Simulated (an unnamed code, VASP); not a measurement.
**One calculation of C13O, two programs**

The input INCAR:

```
PREC = Accurate ; ENCUT = 520
EDIFF = 1E-7 ; ISMEAR = 0
SIGMA = 0.1 ; LREAL = False
LASPH = True ; NELM = 80
ALGO = Normal ; ISIF = 2
LWAVE = False ; LCHARG = False
LDIPOL = True ; IDIPOL = 3
DIPOL = 0.5 0.5 0.305 ; GGA = PE
NBANDS = 42
```

The input KPOINTS:

```
Automatic mesh
0
Gamma
  6 3 1
```

Contents of POSCAR:

```
C13O
1.0
    4.9326910638      0.0000000000      0.0000000000
    0.0000000000      8.5222964206      0.0000000000
    0.0000000000      0.0000000000     22.9416054000
C O
13 1
Direct
    0.0000000000      0.0000000000      0.1743557144
    0.5000000000      0.0000000000      0.1743557144
    0.2500000000      0.0000000000      0.2053898385
    0.7500000000      0.0000000000      0.2053898385
    0.2500000000      0.0000000000      0.2674580867
    0.7500000000      0.0000000000      0.2674580867
    0.0000000000      0.0000000000      0.2977124358
    0.5000000000      0.0000000000      0.2977124358
    0.0000000000      0.0000000000      0.3626190224
    0.5000000000      0.0000000000      0.3626190224
    0.2500000000      0.0000000000      0.3897549994
    0.7500000000      0.0000000000      0.3897549994
    0.1250000000      0.9091207391      0.4385745995
    0.1250000000      1.0908792609      0.4385745995
```

Input for the unnamed code:

```yaml
crystal:
  lattice:
    - [4.9326910638, 0.0, 0.0]
    - [0.0, 8.5222964206, 0.0]
    - [0.0, 0.0, 22.9416054]
  atoms:
    - { symbol: C, position: [0.0, 0.0, 0.1743557144] }
    - { symbol: C, position: [0.5, 0.0, 0.1743557144] }
    - { symbol: C, position: [0.25, 0.0, 0.2053898385] }
    - { symbol: C, position: [0.75, 0.0, 0.2053898385] }
    - { symbol: C, position: [0.25, 0.0, 0.2674580867] }
    - { symbol: C, position: [0.75, 0.0, 0.2674580867] }
    - { symbol: C, position: [0.0, 0.0, 0.2977124358] }
    - { symbol: C, position: [0.5, 0.0, 0.2977124358] }
    - { symbol: C, position: [0.0, 0.0, 0.3626190224] }
    - { symbol: C, position: [0.5, 0.0, 0.3626190224] }
    - { symbol: C, position: [0.25, 0.0, 0.3897549994] }
    - { symbol: C, position: [0.75, 0.0, 0.3897549994] }
    - { symbol: C, position: [0.125, 0.9091207391, 0.4385745995] }
    - { symbol: O, position: [0.125, 1.0908792609, 0.4385745995] }
basis:
  ecutwfc: 420
kpoints:
  mp_grid: { grid: [6, 3, 1] }
hamiltonian:
  xc: pbe
  pseudopotentials: { kind: paw, paw: { folder: soft_1 } }
scf:
  occupations: { method: gaussian, width: 0.1 }
output:
  forces: true
  eigenvalues: true
efield:
  axis: 3
  dipole_correction: true
  ramp_width: 0.04
```

Alike in both runs: task single point; functional PBE; k mesh 6 × 3 × 1; occupations gaussian, width 0.1 eV; no spin polarisation.

```csv
,VASP,unnamed code
version,VASP 6.6.1,unnamed code
potentials or method,"VASP PAW PBE potentials, release 64 (C, O)","scalar-relativistic, plane waves, PAW"
plane-wave cutoff (eV),520,420
valence electrons in the cell,58,58
```

|  | VASP | unnamed code | unnamed code less VASP |
| --- | --- | --- | --- |
| gap on the k mesh at the Fermi level (eV) | none | none | - |
| rms of the force components (eV/Å) | 1.821 | 1.838 | +0.0179 |

Atom by atom the forces differ by 0.061 eV/Å (rms over components). A gap of «none» marks a metal or a gap that the smearing closes. With one functional, cell and mesh, what is left measures potentials, basis and numerics.

How long it took:

|  | unnamed code | VASP |
| --- | --- | --- |
| wall time | 16 s | not given |
| run on | 1 thread | 1 core |
| processor | AMD EPYC 9R45 (Zen 5) | Intel Xeon 6975P-C (Granite Rapids) |
| launch command | `dft run input.yaml --threads 1 --pin off --max-ram 3072MiB --backend cpu --events-out ev --progress --plain --runs-dir out` | `mpirun -np 1 vasp_std > vasp.out` |

Each run was timed once on a shared host, so it is rough. A run may also have computed things that aren't shown. The unnamed code was a development build.
